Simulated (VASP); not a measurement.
Set up this calculation in VASP 6.6.1, as the native input.

```yaml
Task: single point
Functional: LDA
Potentials_or_basis: VASP PAW LDA potentials, release 64 (K_sv)
Cutoff: 520 eV
k_mesh: 12 × 12 × 12
Occupations: fermi-dirac, width 0.08 eV
Spin: no spin polarisation
Dipole_correction: no
k_mesh_for_the_DOS: 18 × 18 × 18
Occupations_for_the_DOS: tetrahedron
Further_INCAR_settings: ALGO = Normal; EDIFF = 1e-06
```

The system is K.

```
K
1.0
     0.00000    3.18028    3.18028
     3.18028    0.00000    3.18028
     3.18028    3.18028    0.00000
K
1
Direct
  0.00000 0.00000 0.00000
```

This isn't the form of K at room conditions, which is bcc.

One way to write it, as run:

POSCAR

```
K
1.0
    0.0000000000      3.1802824005      3.1802824005
    3.1802824005      0.0000000000      3.1802824005
    3.1802824005      3.1802824005      0.0000000000
K
1
Direct
    0.0000000000      0.0000000000      0.0000000000
```

INCAR.step1

```
SYSTEM = K
PREC = Accurate ; ENCUT = 520
EDIFF = 1E-6 ; ISMEAR = -1
SIGMA = 0.08 ; LREAL = .False.
LASPH = .True. ; NELM = 60
ALGO = Normal ; ISIF = 2
LWAVE = .False. ; LCHARG = .True.
GGA = CA ; NBANDS = 10
```

KPOINTS.step1

```
Automatic mesh
0
Gamma
  12 12 12
  0 0 0
```

INCAR.step2

```
SYSTEM = K
PREC = Accurate ; ENCUT = 520
EDIFF = 1E-6 ; ISMEAR = -5
SIGMA = 0.08 ; LREAL = .False.
LASPH = .True. ; NELM = 60
ALGO = Normal ; ISIF = 2
LWAVE = .False. ; LCHARG = .False.
GGA = CA ; LORBIT = 10
NEDOS = 2001 ; ICHARG = 11
```

KPOINTS.step2

```
Automatic mesh
0
Gamma
  18 18 18
  0 0 0
```

Potentials or basis: VASP PAW LDA potentials, release 64 (K_sv).

The run is started by

```bash
$ cat potpaw_LDA.64/K_sv/POTCAR > POTCAR
$ cp INCAR.step1 INCAR
$ cp KPOINTS.step1 KPOINTS
$ mpirun -np 1 vasp_std > vasp.out
$ cp INCAR.step2 INCAR
$ cp KPOINTS.step2 KPOINTS
$ mpirun -np 1 vasp_std > vasp.out
```

Results of the run:

| Quantity | Value |
| --- | --- |
| Valence electrons inside the program's atomic spheres | K 7.53 |

It took 75 s on 1 thread of Intel(R) Xeon(R) Platinum 8275CL CPU @ 3.00GHz (Skylake/Cascade Lake) (shared host), peak memory 0.23 GiB.
